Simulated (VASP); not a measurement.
# Ag (Im-3m) in VASP: elastic constants with PBEsol

Aim: the elastic constants of Ag with PBEsol.

Program: VASP 6.6.1. These are calculated values, not measurements. Logs are shortened: lines on timing, memory, paths and dates and some standing lists are left out, and cuts for length are marked.

### Step 1. The cell of the first run

It takes space group Im-3m (No. 229, cubic). The conventional cell has a = 3.184 Å, b = 3.184 Å, c = 3.184 Å, α = 90.00°, β = 90.00°, γ = 90.00°. Within 3.6 Å of Ag (site symmetry m-3m) lie 14 Ag at 2.76 to 3.18 Å.

This isn't the form of Ag at room conditions, which is fcc.

### Step 2. Elastic constants, PBEsol

INCAR reads:

```
PREC = Accurate
ENCUT = 600
EDIFF = 1E-8
ISMEAR = -1
SIGMA = 0.15
LREAL = False
LASPH = True
NELM = 60
ALGO = Fast
ISIF = 3
LWAVE = False
LCHARG = False
GGA = PS
NBANDS = 12
IBRION = 6
NFREE = 2
POTIM = 0.015
NSW = 1
```

KPOINTS reads:

```
Automatic mesh
0
Gamma
  20 20 20
```

POSCAR reads:

```
Ag
1.0
   -1.5919437636      1.5919437636      1.5919437636
    1.5919437636     -1.5919437636      1.5919437636
    1.5919437636      1.5919437636     -1.5919437636
Ag
1
Direct
    0.0000000000      0.0000000000      0.0000000000
```

Potentials or basis: VASP PAW PBE potentials, release 64 (Ag).

The run is started by

```sh
cat potpaw_PBE.64/Ag/POTCAR > POTCAR
mpirun -np 1 vasp_std > vasp.out
```

OUTCAR:

```text
PREC = Accurate
   ENCUT = 600
   EDIFF = 1E-8
   ISMEAR = -1
   LREAL = False
   LASPH = True
   NELM = 60
   ISIF = 3
   GGA = PS
   IBRION = 6
   NFREE = 2
   POTIM = 0.015
   NSW = 1

 ion  position               nearest neighbor table
   1  0.000  0.000  0.000-

  LATTYP: Found a body centered cubic cell.
 ALAT       =     3.1838875272

  Lattice vectors:

 A1 = (  -1.5919437636,   1.5919437636,   1.5919437636)
 A2 = (   1.5919437636,  -1.5919437636,   1.5919437636)
 A3 = (   1.5919437636,   1.5919437636,  -1.5919437636)

Analysis of symmetry for initial positions (statically):
=====================================================================
 Subroutine PRICEL returns:
 Original cell was already a primitive cell.

 Routine SETGRP: Setting up the symmetry group for a
 body centered cubic supercell.

 Subroutine GETGRP returns: Found 48 space group operations
 (whereof 48 operations were pure point group operations)
 out of a pool of 48 trial point group operations.

The static configuration has the point symmetry O_h .

Analysis of symmetry for dynamics (positions and initial velocities):
=====================================================================
 Subroutine PRICEL returns:
 Original cell was already a primitive cell.

 Routine SETGRP: Setting up the symmetry group for a
 body centered cubic supercell.

 Subroutine GETGRP returns: Found 48 space group operations
 (whereof 48 operations were pure point group operations)
 out of a pool of 48 trial point group operations.

The dynamic configuration has the point symmetry O_h .

 Subroutine INISYM returns: Found 48 space group operations
 (whereof 48 operations are pure point group operations),
 and found     1 'primitive' translations

----------------------------------------------------------------------------------------

                                     Primitive cell

  volume of cell :      16.1378

  direct lattice vectors                    reciprocal lattice vectors
    -1.591943764  1.591943764  1.591943764     0.000000000  0.314081446  0.314081446
     1.591943764 -1.591943764  1.591943764     0.314081446  0.000000000  0.314081446
     1.591943764  1.591943764 -1.591943764     0.314081446  0.314081446  0.000000000

  length of vectors
     2.757327481  2.757327481  2.757327481     0.444178241  0.444178241  0.444178241

  position of ions in fractional coordinates (direct lattice)
     0.000000000  0.000000000  0.000000000

  ion indices of the primitive-cell ions
   primitive index   ion index
                 1           1

----------------------------------------------------------------------------------------

 KPOINTS: Automatic mesh

Automatic generation of k-mesh.
 Grid dimensions read from file:
 generate k-points for:   20   20   20

 Generating k-lattice:

  Cartesian coordinates                     Fractional coordinates (reciprocal lattice)
     0.000000000  0.015704072  0.015704072     0.050000000  0.000000000  0.000000000
     0.015704072  0.000000000  0.015704072     0.000000000  0.050000000  0.000000000
     0.015704072  0.015704072  0.000000000     0.000000000  0.000000000  0.050000000

  Length of vectors
     0.022208912  0.022208912  0.022208912
[... 100 lines left out ...]
  ext. energy  EPLUGINS =         0.00000000
  ---------------------------------------------------
  free energy    TOTEN  =        -3.27304338 eV

  energy without entropy =       -3.25036627  energy(sigma->0) =       -3.26170483

------------------------ aborting loop because EDIFF is reached ----------------------------------------

  FORCE on cell =-STRESS in cart. coord.  units (eV):
  Direction    XX          YY          ZZ          XY          YZ          ZX
  --------------------------------------------------------------------------------------
  -------------------------------------------------------------------------------------
  Total        0.4738474      0.4738474      0.4738474     -0.0000000      0.0000000      0.0000000
  in kB       47.0441869     47.0441869     47.0441869     -0.0000000      0.0000000      0.0000000
  external PRESSURE =      47.0441869 kB  Pullay stress =       0.0000000 kB
[... 86 lines left out ...]
  FREE ENERGIE OF THE ION-ELECTRON SYSTEM (eV)
  ---------------------------------------------------
  free  energy   TOTEN  =        -3.2643959089 eV

  energy  without entropy=       -3.2420081532  energy(sigma->0) =       -3.25320203

[... ionic steps 4 to 12 ...]

--------------------------------------- Ionic step       13  -------------------------------------------

 number of electron      11.0000000 magnetization

------------------------ aborting loop because EDIFF is reached ----------------------------------------
[... 65 lines left out ...]
--------------------------------------- Ionic step       15  -------------------------------------------

 number of electron      11.0000000 magnetization

 Free energy of the ion-electron system (eV)
  ---------------------------------------------------
  ext. energy  EPLUGINS =         0.00000000
  ---------------------------------------------------
  free energy    TOTEN  =        -3.27304384 eV

  energy without entropy =       -3.25036674  energy(sigma->0) =       -3.26170529

 E-fermi :   9.0347     XC(G=0): -12.7439

 val. band max:        9.0140428977   @ k =   0.5000   0.5000   0.0500
 cond. band min:       9.0537438531   @ k =   0.3000   0.1500   0.0500
 fundamental gap:      0.0397009554
 Fermi energy:         9.0346988910

 k-point     1 :       0.0000    0.0000    0.0000
  band No.  band energies     occupation
      1       0.7806      2.00000
      2       3.9119      2.00000
      3       3.9119      2.00000
      4       3.9119      2.00000
      5       5.3888      2.00000
      6       5.3888      2.00000
      7      27.1542      0.00000
      8      27.1542      0.00000
      9      27.1542      0.00000
     10      34.0601      0.00000
     11      34.0604      0.00000
     12      34.3867      0.00000
[... 331 lines left out ...]
 k-point    24 :       0.2500    0.1000    0.0000
  band No.  band energies     occupation
      1       2.6454      2.00000
      2       3.3732      2.00000
      3       4.4227      2.00000
      4       5.1245      2.00000
      5       5.5216      2.00000
      6       6.1966      2.00000
      7      19.5992      0.00000
      8      23.1058      0.00000
      9      25.5032      0.00000
     10      29.0875      0.00000
     11      32.5728      0.00000
     12      32.8089      0.00000

 [... further k-points ...]

------------------------ aborting loop because EDIFF is reached ----------------------------------------

  FORCE on cell =-STRESS in cart. coord.  units (eV):
  Direction    XX          YY          ZZ          XY          YZ          ZX
  --------------------------------------------------------------------------------------
  -------------------------------------------------------------------------------------
  Total        0.4742595      0.4742595      0.4742595     -0.0000000     -0.0000000     -0.0000000
  in kB       47.0850995     47.0850995     47.0850995     -0.0000000     -0.0000000     -0.0000000
  external PRESSURE =      47.0850995 kB  Pullay stress =       0.0000000 kB
[... 16 lines left out ...]
  FREE ENERGIE OF THE ION-ELECTRON SYSTEM (eV)
  ---------------------------------------------------
  free  energy   TOTEN  =        -3.2730438362 eV

  energy  without entropy=       -3.2503667376  energy(sigma->0) =       -3.26170529

 INTERNAL STRAIN TENSORS FROM STRAINED CELLS
 ============================================

 INTERNAL STRAIN TENSOR FOR ION    1 for displacements in x,y,z  (eV/Angst):
          X           Y           Z          XY          YZ          ZX
  --------------------------------------------------------------------------------
  x     0.00000    -0.00000     0.00000     0.00000    -0.00000     0.00000
  y     0.00000     0.00000    -0.00000    -0.00000     0.00000     0.00000
  z    -0.00000    -0.00000     0.00000     0.00000     0.00000     0.00000

 INTERNAL STRAIN TENSORS FROM DISPLACED ATOMS
 ============================================

 INTERNAL STRAIN TENSOR FOR ION    1 for displacements in x,y,z  (eV/Angst):
          X           Y           Z          XY          YZ          ZX
  --------------------------------------------------------------------------------
  x     0.00000     0.00000     0.00000     0.00000     0.00000     0.00000
  y     0.00000     0.00000     0.00000     0.00000     0.00000     0.00000
  z     0.00000     0.00000     0.00000     0.00000     0.00000     0.00000

 Eigenvectors and eigenvalues of the dynamical matrix
 ----------------------------------------------------

   1 f/i=    0.000000 THz     0.000000 2PiTHz    0.000000 cm-1     0.000000 meV
             X         Y         Z           dx          dy          dz
      0.000000  0.000000  0.000000     0.216930   -0.976187    0.000000

   2 f/i=    0.000000 THz     0.000000 2PiTHz    0.000000 cm-1     0.000000 meV
             X         Y         Z           dx          dy          dz
      0.000000  0.000000  0.000000     0.976187    0.216930    0.000000

   3 f/i=    0.000000 THz     0.000000 2PiTHz    0.000000 cm-1     0.000000 meV
             X         Y         Z           dx          dy          dz
      0.000000  0.000000  0.000000     0.000000    0.000000    1.000000

--------------------------------------------------------------------------------------------------------

 ELASTIC MODULI CONTR FROM IONIC RELAXATION (kBar)
 Direction    XX          YY          ZZ          XY          YZ          ZX
 --------------------------------------------------------------------------------
 XX           0.0000      0.0000      0.0000      0.0000      0.0000      0.0000
 YY           0.0000      0.0000      0.0000      0.0000      0.0000      0.0000
 ZZ           0.0000      0.0000      0.0000      0.0000      0.0000      0.0000
 XY           0.0000      0.0000      0.0000      0.0000      0.0000      0.0000
 YZ           0.0000      0.0000      0.0000      0.0000      0.0000      0.0000
 ZX           0.0000      0.0000      0.0000      0.0000      0.0000      0.0000
 --------------------------------------------------------------------------------

 TOTAL ELASTIC MODULI (kBar)
 Direction    XX          YY          ZZ          XY          YZ          ZX
 --------------------------------------------------------------------------------
 XX        1276.8763   1425.8976   1425.8976      0.0000     -0.0000     -0.0000
 YY        1425.8976   1276.8763   1425.8976      0.0000      0.0000     -0.0000
 ZZ        1425.8976   1425.8976   1276.8763     -0.0000      0.0000      0.0000
 XY           0.0000      0.0000     -0.0000    738.2606     -0.0000      0.0000
 YZ          -0.0000      0.0000      0.0000     -0.0000    738.2606      0.0000
 ZX          -0.0000     -0.0000      0.0000      0.0000      0.0000    738.2606
 --------------------------------------------------------------------------------
```

Wall time 65 min (1 thread of Oxide Virtual Turin-like, shared host); peak memory 0.84 GiB.

Results:

```yaml
Elastic_constants_C11_C12_C44: 132, 147, 74 GPa
Voigt_bulk_modulus: 142 GPa
```

Elastic tensor in Voigt notation (GPa, in the Cartesian axes of the cell as first typed):
```
132 147 147   0   0   0
147 132 147   0   0   0
147 147 132   0   0   0
  0   0   0  74   0   0
  0   0   0   0  74   0
  0   0   0   0   0  74
```

Clamped-ion elastic tensor (GPa):
```
132 147 147   0   0   0
147 132 147   0   0   0
147 147 132   0   0   0
  0   0   0  74   0   0
  0   0   0   0  74   0
  0   0   0   0   0  74
```

On the elastic constants: the cell is under a pressure of 4.7 GPa, the mean of the first three numbers on OUTCAR's first "in kB" line. VASP's IBRION = 6 tables leave the pressure out of the nine constants of the upper-left block (C11, C12, …, C33). This is a convention, and it matters only for a stressed cell: the moduli and the test of stability need the slopes of stress against strain, which include it. So 4.7 GPa was added to those nine, and the others, such as C44, are unchanged. That makes C11 132 GPa in place of 128, and the Voigt bulk modulus 142 GPa in place of 138. The table in the OUTCAR excerpt is as VASP printed it.

Caveat: the cell is under stress, which shifts elastic constants; the elastic tensor has a negative eigenvalue, so either the cell is unstable as it stands or the mesh is too thin; the PAW data sets were made with another functional, which shifts forces and pressure a little.
